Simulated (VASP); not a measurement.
# Os (Pm-3m) in VASP: notebook

The runs below take Os through relaxation of cell and atoms, with LDA.

Everything below comes from runs of VASP 6.6.1. Logs are shortened: lines on timing, memory, paths and dates and some standing lists are left out, and cuts for length are marked.

### 1 The cell of the first run

The structure is cubic, space group Pm-3m (No. 221). Conventional cell: a = 2.167 Å, b = 2.167 Å, c = 2.167 Å, α = 90.00°, β = 90.00°, γ = 90.00°. Within 2.9 Å of Os (site symmetry m-3m) lie 6 Os at 2.17 Å.

This isn't the form of Os at room conditions, which is hcp.

### 2 Relaxation of cell and atoms, LDA, target pressure 380 GPa, at which the enthalpy is minimised

File INCAR:

```
ALGO = Normal
EDIFF = 1E-7
EDIFFG = -0.005
ENCUT = 600
GGA_COMPAT = False
IBRION = 2
ISIF = 3
ISMEAR = -1
LASPH = True
LCHARG = False
LREAL = False
LWAVE = False
NELM = 120
NELMIN = 4
NSW = 32
PREC = Accurate
PSTRESS = 3800.0
SIGMA = 0.05
```

File KPOINTS:

```
k-points
0
Gamma
  18 18 18
```

File POSCAR:

```
Os
1.0
    2.1668985611      0.0000000000      0.0000000000
    0.0000000000      2.1668985611      0.0000000000
    0.0000000000      0.0000000000      2.1668985611
Os
1
Direct
    0.0000000000      0.0000000000      0.0000000000
```

Potentials or basis: VASP PAW LDA potentials, release 64 (Os).

Command:

```console
cat potpaw_LDA.64/Os/POTCAR > POTCAR
mpirun -np 1 vasp_std > vasp.out
```

OUTCAR:

```text
EDIFF = 1E-7
   EDIFFG = -0.005
   ENCUT = 600
   IBRION = 2
   ISIF = 3
   ISMEAR = -1
   LASPH = True
   LREAL = False
   NELM = 120
   NELMIN = 4
   NSW = 32
   PREC = Accurate
   PSTRESS = 3800.0

 ion  position               nearest neighbor table
   1  0.000  0.000  0.000-

  LATTYP: Found a simple cubic cell.
 ALAT       =     2.1668985611

  Lattice vectors:

 A1 = (   2.1668985611,   0.0000000000,   0.0000000000)
 A2 = (   0.0000000000,   2.1668985611,   0.0000000000)
 A3 = (   0.0000000000,   0.0000000000,   2.1668985611)

Analysis of symmetry for initial positions (statically):
=====================================================================
 Subroutine PRICEL returns:
 Original cell was already a primitive cell.

 Routine SETGRP: Setting up the symmetry group for a
 simple cubic supercell.

 Subroutine GETGRP returns: Found 48 space group operations
 (whereof 48 operations were pure point group operations)
 out of a pool of 48 trial point group operations.

The static configuration has the point symmetry O_h .

Analysis of symmetry for dynamics (positions and initial velocities):
=====================================================================
 Subroutine PRICEL returns:
 Original cell was already a primitive cell.

 Routine SETGRP: Setting up the symmetry group for a
 simple cubic supercell.

 Subroutine GETGRP returns: Found 48 space group operations
 (whereof 48 operations were pure point group operations)
 out of a pool of 48 trial point group operations.

The dynamic configuration has the point symmetry O_h .

 Subroutine INISYM returns: Found 48 space group operations
 (whereof 48 operations are pure point group operations),
 and found     1 'primitive' translations

----------------------------------------------------------------------------------------

                                     Primitive cell

  volume of cell :      10.1746

  direct lattice vectors                    reciprocal lattice vectors
     2.166898561  0.000000000  0.000000000     0.461489069  0.000000000  0.000000000
     0.000000000  2.166898561  0.000000000     0.000000000  0.461489069  0.000000000
     0.000000000  0.000000000  2.166898561     0.000000000  0.000000000  0.461489069

  length of vectors
     2.166898561  2.166898561  2.166898561     0.461489069  0.461489069  0.461489069

  position of ions in fractional coordinates (direct lattice)
     0.000000000  0.000000000  0.000000000

  ion indices of the primitive-cell ions
   primitive index   ion index
                 1           1

----------------------------------------------------------------------------------------

 KPOINTS: k-points

Automatic generation of k-mesh.
 Grid dimensions read from file:
 generate k-points for:   18   18   18

 Generating k-lattice:

  Cartesian coordinates                     Fractional coordinates (reciprocal lattice)
     0.025638282  0.000000000  0.000000000     0.055555556  0.000000000  0.000000000
     0.000000000  0.025638282  0.000000000     0.000000000  0.055555556  0.000000000
     0.000000000  0.000000000  0.025638282     0.000000000  0.000000000  0.055555556

  Length of vectors
     0.025638282  0.025638282  0.025638282

  Shift w.r.t. Gamma in fractional coordinates (k-lattice)
     0.000000000  0.000000000  0.000000000

 Subroutine IBZKPT returns following result:
 ===========================================

 Found    220 irreducible k-points:

 Following reciprocal coordinates:
            Coordinates               Weight
  0.000000  0.000000  0.000000      1.000000
  0.055556  0.000000  0.000000      6.000000
  0.111111  0.000000  0.000000      6.000000
  0.166667  0.000000  0.000000      6.000000
  0.222222  0.000000  0.000000      6.000000
  0.277778  0.000000  0.000000      6.000000
[... 16 lines left out ...]
  0.277778  0.111111  0.000000     24.000000
  0.333333  0.111111  0.000000     24.000000
 [... further k-points ...]
   k-points           NKPTS =    220   k-points in BZ     NKDIM =    220   number of bands    NBANDS=      8
   number of dos      NEDOS =    301   number of ions     NIONS =      1
   total plane-waves  NPLWV =   5832
   dimension x,y,z NGX =    18 NGY =   18 NGZ =   18
   dimension x,y,z NGXF=    36 NGYF=   36 NGZF=   36
   ions per type =               1
   NGX,Y,Z   is equivalent  to a cutoff of  13.81, 13.81, 13.81 a.u.
   NGXF,Y,Z  is equivalent  to a cutoff of  27.62, 27.62, 27.62 a.u.
 SYSTEM =  unknown system
   PREC   = accura    normal or accurate (medium, high low for compatibility)
   ISTART =      0    job   : 0-new  1-cont  2-samecut
   ICHARG =      2    charge: 1-file 2-atom 10-const
   ISPIN  =      1    spin polarized calculation?
   LNONCOLLINEAR =      F non collinear calculations
   LSORBIT =      F    spin-orbit coupling
   LASPH  =      T    aspherical Exc in radial PAW
   ENCUT  =  600.0 eV  44.10 Ry    6.64 a.u.   4.33  4.33  4.33*2*pi/ulx,y,z
   NELM   =    120;   NELMIN=  4; NELMDL= -5     # of ELM steps
   EDIFF  = 0.1E-06   stopping-criterion for ELM
   LREAL  =      F    real-space projection
   EDIFFG = -.5E-02   stopping-criterion for IOM
   NSW    =     32    number of steps for IOM
   IBRION =      2    ionic relax: 0-MD 1-quasi-New 2-CG
   NFREE  =      1    steps in history (QN), initial steepest desc. (CG)
   ISIF   =      3    stress and relaxation
   ISYM   =      2    0-nonsym 1-usesym 2-fastsym
   POTIM  = 0.5000    time-step for ionic-motion
   TEBEG  =    0.0;   TEEND  =   0.0 temperature during run
   PSTRESS= 3800.0 pullay stress
   NELECT =       8.0000    total number of electrons
   NUPDOWN=      -1.0000    fix difference up-down
   EMIN   =  10.00;   EMAX   =-10.00  energy-range for DOS
   EFERMI =   0.00;   METHOD = LEGACY
   ISMEAR =    -1;   SIGMA  =   0.05  broadening in eV -4-tet -1-fermi 0-gaus
   EFERMI_NEDOS =   21; number of points for ismear=-14 and -15
   IALGO  =     38    algorithm
   IMIX   =      4    mixing-type and parameters
     AMIX     =   0.40;   BMIX     =  1.00
     AMIX_MAG =   1.60;   BMIX_MAG =  1.00
  volume/ion in A,a.u.               =      10.17        68.66
  Fermi-wavevector in a.u.,A,eV,Ry     =   1.511006  2.855388 31.064002  2.283140
  Thomas-Fermi vector in A             =   2.621121
   LORBIT       =      0    0 simple, 1 ext, 2 COOP (PROOUT), +10 PAW based schemes
   GGA     = CA    functional components
   LHFCALC =     F    Hartree Fock is set to
   AEXX    =    0.0000 exact exchange contribution
   IVDW    =     0    specifies the selected vdW correction
   LEPSILON=     F    determine dielectric tensor
   LRPA    =     F    only Hartree local field effects (RPA)
 conjugate gradient relaxation of ions
 non-spin polarized calculation
  energy-cutoff  :      600.00
  volume of cell :       10.17
 maximum number of plane-waves:       356
 NGX is ok and might be reduce to    18

--------------------------------------- Ionic step        1  -------------------------------------------

 number of electron       7.9999999 magnetization

 Free energy of the ion-electron system (eV)
  ---------------------------------------------------
  ext. energy  EPLUGINS =         0.00000000
  ---------------------------------------------------
  free energy    TOTEN  =        -6.47009918 eV

  energy without entropy =       -6.46383804  energy(sigma->0) =       -6.46696861

------------------------ aborting loop because EDIFF is reached ----------------------------------------

  FORCE on cell =-STRESS in cart. coord.  units (eV):
  Direction    XX          YY          ZZ          XY          YZ          ZX
  --------------------------------------------------------------------------------------
  -------------------------------------------------------------------------------------
  Total       24.0081835     24.0081835     24.0081835      0.0000000      0.0000000      0.0000000
  in kB     3780.5426434   3780.5426434   3780.5426434      0.0000000      0.0000000      0.0000000
  external PRESSURE =     -19.4573566 kB  Pullay stress =    3800.0000000 kB
[... 59 lines left out ...]
  enthalpy is  TOTEN    =        17.6761668628 eV   P V=       23.7027649543

--------------------------------------- Ionic step        3  -------------------------------------------

 number of electron       7.9999999 magnetization

 Free energy of the ion-electron system (eV)
  ---------------------------------------------------
  ext. energy  EPLUGINS =         0.00000000
  ---------------------------------------------------
  free energy    TOTEN  =        -6.44165020 eV

  energy without entropy =       -6.43539642  energy(sigma->0) =       -6.43852331

 E-fermi :  15.5581     XC(G=0): -15.8586

 val. band max:       15.5547193291   @ k =   0.2778   0.1111   0.0000
 cond. band min:      15.5755338668   @ k =   0.3333   0.1111   0.0556
 fundamental gap:      0.0208145377
 Fermi energy:        15.5581392588

 k-point     1 :       0.0000    0.0000    0.0000
  band No.  band energies     occupation
      1       1.6387      2.00000
      2       4.0626      2.00000
      3       4.0626      2.00000
      4      20.3668      0.00000
      5      20.3668      0.00000
      6      20.3668      0.00000
      7      35.1160      0.00000
      8      35.1160      0.00000
[... 243 lines left out ...]
 k-point    24 :       0.3333    0.1111    0.0000
  band No.  band energies     occupation
      1       5.1564      2.00000
      2       6.3270      2.00000
      3      10.4993      2.00000
      4      14.5665      2.00000
      5      14.9098      2.00000
      6      19.8885      0.00000
      7      27.7018      0.00000
      8      34.4772      0.00000

 [... further k-points ...]
[... 5 lines left out ...]
  --------------------------------------------------------------------------------------
  -------------------------------------------------------------------------------------
  Total       24.1017159     24.1017159     24.1017159     -0.0000000     -0.0000000      0.0000000
  in kB     3799.7623143   3799.7623143   3799.7623143     -0.0000000     -0.0000000      0.0000000
  external PRESSURE =      -0.2376857 kB  Pullay stress =    3800.0000000 kB
[... 16 lines left out ...]
  FREE ENERGIE OF THE ION-ELECTRON SYSTEM (eV)
  ---------------------------------------------------
  free  energy   TOTEN  =        -6.4416501993 eV

  energy  without entropy=       -6.4353964195  energy(sigma->0) =       -6.43852331

  enthalpy is  TOTEN    =        17.6615733391 eV   P V=       24.1032235384

 reached required accuracy - stopping structural energy minimisation
```

It took 18 s on 1 thread of Intel Xeon (Emerald Rapids), shared host; peak memory 0.14 GiB.

What came out:

* Free energy: -6.4417 eV
* Relaxed volume: 10.16 Å³/atom
* Relaxed cell: a = 2.166 Å, b = 2.166 Å, c = 2.166 Å, α = 90.00°, β = 90.00°, γ = 90.00°
* Space group after relaxing (to 0.1 Å): Pm-3m (No. 221)
* Energy change on relaxing (the run minimises the enthalpy): +28.4 meV/atom
* Ionic steps: 3
* Pressure after relaxing: 380.0 GPa
* Band gap on the k mesh: zero (bands 4 and 5 overlap by 8.76 eV)

Step by step:
```tsv
step	energy change (eV)	largest force (eV/Å)	pressure (GPa)	volume (Å³)
1	0.0000	0.0000	378.05	10.17
2	0.4435	0.0000	408.03	9.99
3	0.0284	0.0000	379.98	10.16
```

Final structure:
```xyz
1
Lattice="2.1660 0.0000 0.0000 0.0000 2.1660 0.0000 0.0000 0.0000 2.1660" Properties=species:S:1:pos:R:3 pbc="T T T"
Os    0.0000    0.0000    0.0000
```

Caveat: the cell is relaxed towards a set pressure, so the run minimises the enthalpy, not the energy; spin-orbit coupling is left out, which moves the levels of the heavy elements.

### 3 Relaxation of cell and atoms, LDA, target pressure 380 GPa, at which the enthalpy is minimised

This run uses another cell than the first one, of 9.84 Å³/atom.

Edit INCAR of step 2 so:

```diff
@@ -4,2 +4,3 @@
 ENCUT = 600
+GGA = CA
 GGA_COMPAT = False
@@ -14,3 +15,3 @@
 NELMIN = 4
-NSW = 32
+NSW = 60
 PREC = Accurate
```

KPOINTS is that of step 2.

File POSCAR:

```
Os
1.0
    2.1427124014      0.0000000000      0.0000000000
    0.0000000000      2.1427124014      0.0000000000
    0.0000000000      0.0000000000      2.1427124014
Os
1
Direct
    0.0000000000      0.0000000000      0.0000000000
```

Potentials or basis: VASP PAW LDA potentials, release 64 (Os).

Command:

```console
cat potpaw_LDA.64/Os/POTCAR > POTCAR
mpirun -np 1 vasp_std > vasp.out
```

Wall time 68 s (1 thread of Intel Xeon 8481C, shared host); peak memory 0.14 GiB.

It converged, with:

```
Free energy                                                : -6.4420 eV
Relaxed volume                                             : 10.16 Å³/atom
Relaxed cell                                               : a = 2.166 Å, b = 2.166 Å, c = 2.166 Å, α = 90.00°, β = 90.00°, γ = 90.00°
Space group after relaxing (to 0.1 Å)                      : Pm-3m (No. 221)
Energy change on relaxing (the run minimises the enthalpy) : -826.1 meV/atom
Ionic steps                                                : 12
Pressure after relaxing                                    : 379.9 GPa
Band gap on the k mesh                                     : zero (bands 4 and 5 overlap by 8.76 eV)
```

The path:
```csv
step,energy change (eV),largest force (eV/Å),pressure (GPa),volume (Å³)
1,0.0000,0.0000,435.68,9.84
2,-5.4461,0.0000,8.62,15.55
3,-1.0548,0.0000,364.42,10.26
4,-0.8302,0.0000,379.65,10.16
5,-0.8146,0.0000,380.71,10.16
6,-0.8163,0.0000,380.60,10.16
7,-0.8214,0.0000,380.25,10.16
8,-0.8215,0.0000,380.24,10.16
9,-0.8218,0.0000,380.22,10.16
10,-0.8224,0.0000,380.18,10.16
11,-0.8237,0.0000,380.10,10.16
12,-0.8261,0.0000,379.93,10.16
```

Final structure:
```xyz
1
Lattice="2.1661 0.0000 0.0000 0.0000 2.1661 0.0000 0.0000 0.0000 2.1661" Properties=species:S:1:pos:R:3 pbc="T T T"
Os    2.1661    2.1661    0.0000
```

Levels at points of the mesh, in eV from the Fermi level:
| k point | band 1 | band 2 | band 3 | band 4 | band 5 | band 6 | band 7 | band 8 |
| --- | --- | --- | --- | --- | --- | --- | --- | --- |
| (0.00, 0.00, 0.00) | -13.92 | -11.50 | -11.50 | 4.81 | 4.81 | 4.81 | 19.56 | 19.56 |
| (0.50, 0.00, 0.00) | -9.79 | -9.62 | -2.51 | -2.51 | -2.15 | 5.66 | 13.89 | 15.46 |
| (0.50, 0.50, 0.00) | -13.69 | -7.66 | -1.02 | -1.02 | 6.67 | 6.67 | 9.94 | 19.04 |
| (0.50, 0.50, 0.50) | -10.94 | -10.94 | -10.94 | 5.21 | 10.57 | 10.57 | 19.52 | 19.52 |

Caveat: the cell is relaxed towards a set pressure, so the run minimises the enthalpy, not the energy; spin-orbit coupling is left out, which moves the levels of the heavy elements.

The gap in the log of VASP goes by the Fermi energy; the results here count the filled bands.